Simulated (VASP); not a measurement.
# Al3Ni3F in VASP: notebook

Runs on Al3Ni3F. Level: PBEsol. Tasks: single point.

Everything below comes from runs of VASP 6.6.1. Logs are shortened: lines on timing, memory, paths and dates and some standing lists are left out, and cuts for length are marked.

## (1) The cell of the first run

The cell holds a slab with vacuum, 7 atoms: a = 2.862 Å, b = 2.862 Å, c = 26.155 Å, α = 90.00°, β = 90.00°, γ = 90.00°.

## (2) Single point, PBEsol

Input file INCAR:

```
ALGO     = Normal         # electronic algorithm
DIPOL    = 0.5 0.5 0.490
EDIFF    = 1E-6           # SCF threshold, eV
ENCUT    = 520            # plane-wave cutoff, eV
GGA      = PS             # functional
IDIPOL   = 3            
ISIF     = 2              # what is computed and relaxed
ISMEAR   = 0              # smearing method
LASPH    = True           # aspherical terms in the spheres
LCHARG   = False          # write CHGCAR
LDIPOL   = True         
LREAL    = False          # projectors in reciprocal space
LWAVE    = False          # write WAVECAR
NBANDS   = 32             # bands
NELM     = 100            # most SCF steps
PREC     = Accurate       # precision mode
SIGMA    = 0.1            # smearing width, eV
```

Input file KPOINTS:

```
k-points
0
Gamma
  10 10 1
```

Input file POSCAR:

```
Al3Ni3F
1.0
    2.8621655562      0.0000000000      0.0000000000
    0.0000000000      2.8621655562      0.0000000000
    0.0000000000      0.0000000000     26.1554138905
Ni Al F
3 3 1
Direct
    0.5000000000      0.5000000000      0.3249805198
    0.5000000000      0.5000000000      0.4344097021
    0.5000000000      0.5000000000      0.5422209737
    0.0000000000      0.0000000000      0.3796951109
    0.0000000000      0.0000000000      0.4880142811
    0.0000000000      0.0000000000      0.5973698232
    0.0000000000      0.0000000000      0.6598705651
```

Potentials or basis: VASP PAW PBE potentials, release 64 (Ni, Al, F).

Launch:

```bash
cat potpaw_PBE.64/Ni/POTCAR potpaw_PBE.64/Al/POTCAR potpaw_PBE.64/F/POTCAR > POTCAR
mpirun -np 1 vasp_std > vasp.out
```

OUTCAR:

```text
EDIFF = 1E-6
   ENCUT = 520
   GGA = PS
   ISIF = 2
   ISMEAR = 0
   LASPH = True
   LREAL = False
   NELM = 100
   PREC = Accurate

 ion  position               nearest neighbor table
   1  0.500  0.500  0.325-   4 2.48   4 2.48   4 2.48   4 2.48   2 2.86
   2  0.500  0.500  0.434-   5 2.46   5 2.46   5 2.46   5 2.46   4 2.48   4 2.48   4 2.48   4 2.48
                             3 2.82   1 2.86
   3  0.500  0.500  0.542-   5 2.47   5 2.47   5 2.47   5 2.47   6 2.49   6 2.49   6 2.49   6 2.49
                             2 2.82
   4  0.000  0.000  0.380-   1 2.48   1 2.48   1 2.48   1 2.48   2 2.48   2 2.48   2 2.48   2 2.48
                             5 2.83
   5  0.000  0.000  0.488-   2 2.46   2 2.46   2 2.46   2 2.46   3 2.47   3 2.47   3 2.47   3 2.47
                             4 2.83   6 2.86
   6  0.000  0.000  0.597-   7 1.63   3 2.49   3 2.49   3 2.49   3 2.49   5 2.86
   7  0.000  0.000  0.660-   6 1.63

  LATTYP: Found a simple tetragonal cell.
 ALAT       =     2.8621655562
 C/A-ratio  =     9.1383301828

  Lattice vectors:

 A1 = (   2.8621655562,   0.0000000000,   0.0000000000)
 A2 = (   0.0000000000,   2.8621655562,   0.0000000000)
 A3 = (   0.0000000000,   0.0000000000,  26.1554138905)

Analysis of symmetry for initial positions (statically):
=====================================================================
 Subroutine PRICEL returns:
 Original cell was already a primitive cell.

 Routine SETGRP: Setting up the symmetry group for a
 simple tetragonal supercell.

 Subroutine GETGRP returns: Found  8 space group operations
 (whereof  8 operations were pure point group operations)
 out of a pool of 16 trial point group operations.

The static configuration has the point symmetry C_4v.

Analysis of symmetry for dynamics (positions and initial velocities):
=====================================================================
 Subroutine PRICEL returns:
 Original cell was already a primitive cell.

 Routine SETGRP: Setting up the symmetry group for a
 simple tetragonal supercell.

 Subroutine GETGRP returns: Found  8 space group operations
 (whereof  8 operations were pure point group operations)
 out of a pool of 16 trial point group operations.

The dynamic configuration has the point symmetry C_4v.

 Subroutine INISYM returns: Found  8 space group operations
 (whereof  8 operations are pure point group operations),
 and found     1 'primitive' translations

----------------------------------------------------------------------------------------

                                     Primitive cell

  volume of cell :     214.2649

  direct lattice vectors                    reciprocal lattice vectors
     2.862165556  0.000000000  0.000000000     0.349385799  0.000000000  0.000000000
     0.000000000  2.862165556  0.000000000     0.000000000  0.349385799  0.000000000
     0.000000000  0.000000000 26.155413891     0.000000000  0.000000000  0.038233002

  length of vectors
     2.862165556  2.862165556 26.155413891     0.349385799  0.349385799  0.038233002

  position of ions in fractional coordinates (direct lattice)
     0.500000000  0.500000000  0.324980520
     0.500000000  0.500000000  0.434409702
     0.500000000  0.500000000  0.542220974
     0.000000000  0.000000000  0.379695111
     0.000000000  0.000000000  0.488014281
     0.000000000  0.000000000  0.597369823
     0.000000000  0.000000000  0.659870565

  ion indices of the primitive-cell ions
   primitive index   ion index
                 1           1
                 2           2
                 3           3
                 4           4
                 5           5
                 6           6
                 7           7

----------------------------------------------------------------------------------------

 KPOINTS: k-points

Automatic generation of k-mesh.
 Grid dimensions read from file:
 generate k-points for:   10   10    1

 Generating k-lattice:

  Cartesian coordinates                     Fractional coordinates (reciprocal lattice)
     0.034938580  0.000000000  0.000000000     0.100000000  0.000000000  0.000000000
     0.000000000  0.034938580  0.000000000     0.000000000  0.100000000  0.000000000
     0.000000000  0.000000000  0.038233002     0.000000000  0.000000000  1.000000000

  Length of vectors
     0.034938580  0.034938580  0.038233002

  Shift w.r.t. Gamma in fractional coordinates (k-lattice)
     0.000000000  0.000000000  0.000000000

 Subroutine IBZKPT returns following result:
 ===========================================

 Found     21 irreducible k-points:

 Following reciprocal coordinates:
            Coordinates               Weight
  0.000000  0.000000  0.000000      1.000000
  0.100000  0.000000  0.000000      4.000000
  0.200000  0.000000  0.000000      4.000000
  0.300000  0.000000  0.000000      4.000000
  0.400000  0.000000  0.000000      4.000000
  0.500000  0.000000  0.000000      2.000000
[... 13 lines left out ...]
  0.500000  0.400000  0.000000      4.000000
  0.500000  0.500000  0.000000      1.000000
   k-points           NKPTS =     21   k-points in BZ     NKDIM =     21   number of bands    NBANDS=     32
   number of dos      NEDOS =    301   number of ions     NIONS =      7
   total plane-waves  NPLWV = 112896
   dimension x,y,z NGX =    24 NGY =   24 NGZ =  196
   dimension x,y,z NGXF=    48 NGYF=   48 NGZF=  392
   ions per type =               3   3   1
   NGX,Y,Z   is equivalent  to a cutoff of  13.94, 13.94, 12.46 a.u.
   NGXF,Y,Z  is equivalent  to a cutoff of  27.88, 27.88, 24.92 a.u.
 SYSTEM =  unknown system
   PREC   = accura    normal or accurate (medium, high low for compatibility)
   ISTART =      0    job   : 0-new  1-cont  2-samecut
   ICHARG =      2    charge: 1-file 2-atom 10-const
   ISPIN  =      1    spin polarized calculation?
   LNONCOLLINEAR =      F non collinear calculations
   LSORBIT =      F    spin-orbit coupling
   LASPH  =      T    aspherical Exc in radial PAW
   ENCUT  =  520.0 eV  38.22 Ry    6.18 a.u.   5.32  5.32 48.63*2*pi/ulx,y,z
   NELM   =    100;   NELMIN=  2; NELMDL= -5     # of ELM steps
   EDIFF  = 0.1E-05   stopping-criterion for ELM
   LREAL  =      F    real-space projection
   EDIFFG = 0.1E-04   stopping-criterion for IOM
   NSW    =      0    number of steps for IOM
   IBRION =     -1    ionic relax: 0-MD 1-quasi-New 2-CG
   NFREE  =      0    steps in history (QN), initial steepest desc. (CG)
   ISIF   =      2    stress and relaxation
   ISYM   =      2    0-nonsym 1-usesym 2-fastsym
   POTIM  = 0.5000    time-step for ionic-motion
   TEBEG  =    0.0;   TEEND  =   0.0 temperature during run
   PSTRESS=    0.0 pullay stress
   NELECT =      46.0000    total number of electrons
   NUPDOWN=      -1.0000    fix difference up-down
   EMIN   =  10.00;   EMAX   =-10.00  energy-range for DOS
   EFERMI =   0.00;   METHOD = LEGACY
   ISMEAR =     0;   SIGMA  =   0.10  broadening in eV -4-tet -1-fermi 0-gaus
   EFERMI_NEDOS =   21; number of points for ismear=-14 and -15
   IALGO  =     38    algorithm
   IMIX   =      4    mixing-type and parameters
     AMIX     =   0.40;   BMIX     =  1.00
     AMIX_MAG =   1.60;   BMIX_MAG =  1.00
  volume/ion in A,a.u.               =      30.61       206.56
  Fermi-wavevector in a.u.,A,eV,Ry     =   0.980266  1.852433 13.074118  0.960921
  Thomas-Fermi vector in A             =   2.111182
   LORBIT       =      0    0 simple, 1 ext, 2 COOP (PROOUT), +10 PAW based schemes
   GGA     = PS    functional components
   LHFCALC =     F    Hartree Fock is set to
   AEXX    =    0.0000 exact exchange contribution
   IVDW    =     0    specifies the selected vdW correction
   LEPSILON=     F    determine dielectric tensor
   LRPA    =     F    only Hartree local field effects (RPA)
 non-spin polarized calculation
 Gauss-broadening in eV      SIGMA  =   0.10
  energy-cutoff  :      520.00
  volume of cell :      214.26
 maximum number of plane-waves:      5817
 NGX is ok and might be reduce to    24
   NGX = 11   NGY = 11   NGZ = 97

 dipolmoment           0.000000      0.000000     -0.295065 electrons x Angstroem

 number of electron      46.0000029 magnetization

 dipolmoment           0.000000      0.000000      0.193610 electrons x Angstroem

 Free energy of the ion-electron system (eV)
  ---------------------------------------------------
  ext. energy  EPLUGINS =         0.00000000
  ---------------------------------------------------
  free energy    TOTEN  =       -38.22564540 eV

  energy without entropy =      -38.21273944  energy(sigma->0) =      -38.21919242

 E-fermi :  -1.0734     XC(G=0):  -5.1813

 val. band max:       -1.1073998997   @ k =   0.5000   0.4000   0.0000
 cond. band min:      -1.0118094706   @ k =   0.5000   0.4000   0.0000
 fundamental gap:      0.0955904291
 Fermi energy:        -1.0733668818

 k-point     1 :       0.0000    0.0000    0.0000
  band No.  band energies     occupation
      1     -23.3157      2.00000
      2     -11.8422      2.00000
      3     -10.3601      2.00000
      4      -8.3748      2.00000
      5      -6.3887      2.00000
      6      -5.0443      2.00000
[... 24 lines left out ...]
     31       6.7408      0.00000
     32       6.7408      0.00000

 k-point     2 :       0.1000    0.0000    0.0000
  band No.  band energies     occupation
      1     -23.2968      2.00000
      2     -11.6579      2.00000
      3     -10.1842      2.00000
      4      -8.2288      2.00000
      5      -6.2732      2.00000
      6      -4.9842      2.00000
[... 24 lines left out ...]
     31       5.6049      0.00000
     32       6.3885      0.00000
[... 628 lines left out ...]
     31       3.5904      0.00000
     32       4.2611      0.00000

 k-point    21 :       0.5000    0.5000    0.0000
  band No.  band energies     occupation
      1     -22.9343      2.00000
      2      -6.2384      2.00000
      3      -5.6635      2.00000
      4      -5.1155      2.00000
      5      -5.1155      2.00000
      6      -4.9970      2.00000
[... 24 lines left out ...]
     31       3.4453      0.00000
     32       4.1682      0.00000

------------------------ aborting loop because EDIFF is reached ----------------------------------------

 vacuum level on the upper side and lower side of the slab       (xc-potential included)         1.879        -2.310

  FORCE on cell =-STRESS in cart. coord.  units (eV):
  Direction    XX          YY          ZZ          XY          YZ          ZX
  --------------------------------------------------------------------------------------
  -------------------------------------------------------------------------------------
  Total       -1.7896619     -1.7896619     -0.1428231      0.0000000      0.0000000      0.0000000
  in kB      -13.3822910    -13.3822910     -1.0679672      0.0000000      0.0000000      0.0000000
  external PRESSURE =      -9.2775164 kB  Pullay stress =       0.0000000 kB

 VOLUME and BASIS-vectors are now :
 -----------------------------------------------------------------------------
  energy-cutoff  :      520.00
  volume of cell :      214.26
      direct lattice vectors                 reciprocal lattice vectors
     2.862165556  0.000000000  0.000000000     0.349385799  0.000000000  0.000000000
     0.000000000  2.862165556  0.000000000     0.000000000  0.349385799  0.000000000
     0.000000000  0.000000000 26.155413891     0.000000000  0.000000000  0.038233002

 POSITION                                       TOTAL-FORCE (eV/Angst)
 -----------------------------------------------------------------------------------
      1.43108      1.43108      8.50000        -0.000000     -0.000000      0.725757
      1.43108      1.43108     11.36217         0.000000      0.000000      0.334174
      1.43108      1.43108     14.18201        -0.000000      0.000000      0.002767
      0.00000      0.00000      9.93108        -0.000000      0.000000     -1.072187
      0.00000      0.00000     12.76422        -0.000000      0.000000      0.000162
      0.00000      0.00000     15.62445        -0.000000      0.000000     -0.216899
      0.00000      0.00000     17.25919        -0.000000      0.000000      0.226226
 -----------------------------------------------------------------------------------
    total drift:                                0.000000     -0.000000      0.001535

  FREE ENERGIE OF THE ION-ELECTRON SYSTEM (eV)
  ---------------------------------------------------
  free  energy   TOTEN  =       -38.2256453966 eV

  energy  without entropy=      -38.2127394368  energy(sigma->0) =      -38.21919242

 vacuum level on the upper side and lower side of the slab         7.778         3.509
```

Run time: 10 min. Hardware: 1 thread of Intel Xeon 8259CL, shared host; peak memory 0.4 GiB.

What came out:

- Free energy: -38.2256 eV
- Largest force: 1.072 eV/Å
- Band gap on the k mesh: zero (band 23 reaches -0.34 eV, above the bottom of band 24 at -1.62 eV)

Forces on the atoms (eV/Å):
```
Ni   0.000  0.000  0.726
Ni   0.000  0.000  0.334
Ni   0.000  0.000  0.003
Al   0.000  0.000 -1.072
Al   0.000  0.000  0.000
Al   0.000  0.000 -0.217
F    0.000  0.000  0.226
```

Levels at points of the mesh, in eV from the Fermi level:
```csv
k point,band 19,band 20,band 21,band 22,band 23,band 24,band 25,band 26,band 27,band 28
"(0.00, 0.00, 0.00)",-1.50,-0.86,-0.86,-0.64,-0.53,0.56,2.83,4.80,5.61,6.18
"(0.50, 0.00, 0.00)",-1.57,-1.06,-0.75,-0.73,-0.72,-0.55,-0.17,2.22,2.93,4.33
"(0.50, 0.50, 0.00)",-1.01,-0.82,-0.15,0.27,0.27,1.60,2.11,2.53,2.53,2.79
```

Caveat: the PAW data sets were made with another functional, which shifts forces and pressure a little; the run has no spin polarisation.

## (3) Single point, PBEsol

Input file INCAR:

```
SYSTEM = Al3Ni3F
PREC = Accurate
ENCUT = 520
EDIFF = 1E-7
ISMEAR = 0
SIGMA = 0.1
LREAL = .False.
LASPH = .True.
NELM = 80
ALGO = Normal
ISIF = 2
LWAVE = .False.
LCHARG = .False.
LDIPOL = .True.
IDIPOL = 3
DIPOL = 0.5 0.5 0.488
GGA = PS
NBANDS = 32
```

Input file KPOINTS:

```
Automatic mesh
0
Gamma
  10 10 1
  0 0 0
```

Input file POSCAR:

```
Al3Ni3F
1.0
    2.8621655562      0.0000000000      0.0000000000
    0.0000000000      2.8621655562      0.0000000000
    0.0000000000      0.0000000000     26.1554138905
Ni Al F
3 3 1
Direct
    0.5000000000      0.5000000000      0.3249805198
    0.5000000000      0.5000000000      0.4344097021
    0.5000000000      0.5000000000      0.5422898628
    0.0000000000      0.0000000000      0.3796951109
    0.0000000000      0.0000000000      0.4881034377
    0.0000000000      0.0000000000      0.5992798761
    0.5000000000      0.5000000000      0.6467383533
```

Potentials or basis: VASP PAW PBE potentials, release 64 (Ni, Al, F).

Launch:

```bash
cat potpaw_PBE.64/Ni/POTCAR potpaw_PBE.64/Al/POTCAR potpaw_PBE.64/F/POTCAR > POTCAR
mpirun -np 1 vasp_std > vasp.out
```

Wall time 9.8 min (1 thread of Intel Xeon 8259CL, shared host); peak memory 0.4 GiB.

It converged, with:

| Quantity | Value |
| --- | --- |
| Free energy | -37.4380 eV |
| Largest force | 1.073 eV/Å |
| Band gap on the k mesh | zero (band 23 reaches 0.98 eV, above the bottom of band 24 at -0.20 eV) |

Forces on the atoms (eV/Å):
```
Ni   0.000  0.000  0.740
Ni   0.000  0.000  0.324
Ni   0.000  0.000  0.006
Al   0.000  0.000 -1.073
Al   0.000  0.000  0.002
Al   0.000  0.000  0.004
F    0.000  0.000 -0.004
```

Levels at points of the mesh, in eV from the Fermi level:
| k point | band 21 | band 22 | band 23 | band 24 | band 25 | band 26 |
| --- | --- | --- | --- | --- | --- | --- |
| (0.00, 0.00, 0.00) | -0.86 | -0.67 | -0.53 | 0.09 | 1.73 | 3.64 |
| (0.50, 0.00, 0.00) | -0.76 | -0.74 | -0.73 | -0.51 | -0.18 | 2.03 |
| (0.50, 0.50, 0.00) | -0.15 | 0.18 | 0.18 | 1.49 | 1.57 | 2.11 |

Caveat: the PAW data sets were made with another functional, which shifts forces and pressure a little; the run has no spin polarisation. Spin polarisation is off, so any magnetic state and its effect on volume and gap are missing.
